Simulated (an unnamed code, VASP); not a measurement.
**AgI in VASP and in the unnamed code**

The input POSCAR:

```
AgI
1.0
    4.5900000000      0.0000000000      0.0000000000
   -2.2950000000      3.9750566034      0.0000000000
    0.0000000000      0.0000000000      7.5200000000
I Ag
2 2
Direct
    0.3333333333      0.6666666667      0.5000000000
    0.6666666667      0.3333333333      0.0000000000
    0.3333333333      0.6666666667      0.1300000000
    0.6666666667      0.3333333333      0.6300000000
```

Contents of INCAR.step1:

```
PREC = Accurate
ENCUT = 550
ISMEAR = -1
SIGMA = 0.05
LREAL = False
LASPH = True
NELM = 120
NBANDS = 26
GGA = PE
ALGO = Normal
EDIFF = 1E-5
LWAVE = True
LCHARG = False
GGA_COMPAT = False
```

File INCAR.step2:

```
PREC = Accurate
ENCUT = 550
EDIFF = 1E-6
ISMEAR = -1
SIGMA = 0.05
LREAL = False
LASPH = True
NELM = 120
ALGO = Normal
ISIF = 2
LWAVE = False
LCHARG = True
METAGGA = R2SCAN
LMIXTAU = True
LELF = True
LVHAR = True
NBANDS = 26
ISTART = 1
GGA_COMPAT = False
```

Contents of KPOINTS:

```
regular mesh
0
Gamma
  7 7 4
```

The input input.yaml:

```yaml
crystal:
  lattice:
    - [4.59, 0.0, 0.0]
    - [-2.295, 3.9750566034, 0.0]
    - [0.0, 0.0, 7.52]
  atoms:
    - { symbol: I, position: [0.3333333333, 0.6666666667, 0.5] }
    - { symbol: I, position: [0.6666666667, 0.3333333333, 0.0] }
    - { symbol: Ag, position: [0.3333333333, 0.6666666667, 0.13] }
    - { symbol: Ag, position: [0.6666666667, 0.3333333333, 0.63] }
hamiltonian:
  xc: r2scan
  pseudopotentials: { kind: paw }
kpoints:
  mp_grid: { grid: [7, 7, 4] }
scf:
  occupations: { method: fermi_dirac, width: 0.05 }
output:
  forces: true
  stress: true
  eigenvalues: true
```

Alike in both runs: task single point; functional r2SCAN; k mesh 7 × 7 × 4; occupations fermi-dirac, width 0.05 eV; no spin polarisation.

|  | VASP | unnamed code |
| --- | --- | --- |
| version | VASP 6.6.1 | unnamed code |
| potentials or method | VASP PAW PBE potentials, release 64 (I, Ag) | unnamed-code PAW |
| plane-wave cutoff (eV) | 550 | 500 |
| valence electrons in the cell | 36 | 72 |

The unnamed code gave:

```
gap on the k mesh at the Fermi level (eV)                     : 1.87
least direct gap on the mesh (eV)                             : 1.87
pressure (GPa)                                                : 1.2
traceless stress, the component that is largest in VASP (GPa) : 0.41
rms of the force components (eV/Å)                            : 0.047
```

Problem. What did VASP give for the same quantities?

Solution. gap on the k mesh at the Fermi level (eV): 1.84; least direct gap on the mesh (eV): 1.84; pressure (GPa): 1.0; traceless stress, the component that is largest in VASP (GPa): 0.40; rms of the force components (eV/Å): 0.046.

VASP's potentials were made for PBE, not for r2SCAN. Atom by atom the forces differ by 0.001 eV/Å (rms over components). VASP's potentials hold 36 valence electrons a cell and the unnamed code's 72, so a difference there can come from the potentials and not from the codes.

Neither program's run includes spin-orbit coupling. Noted on the unnamed code's run: odd divisions of the mesh miss points on the zone boundary, where band edges often lie, so the gap on the mesh can be too wide.

How long it took:

- unnamed code: 11 s of wall time on 2 threads of an Intel Xeon at 2.7 GHz, started by `dft run input.yaml --threads 2 --pin off --max-ram 5632MiB --backend cpu --events-out ev --progress --plain --runs-dir out`.

Each run was timed once on a shared host, so it is rough. A run may also have computed things that aren't shown. The unnamed code was a development build. These times show the scale of the cost.
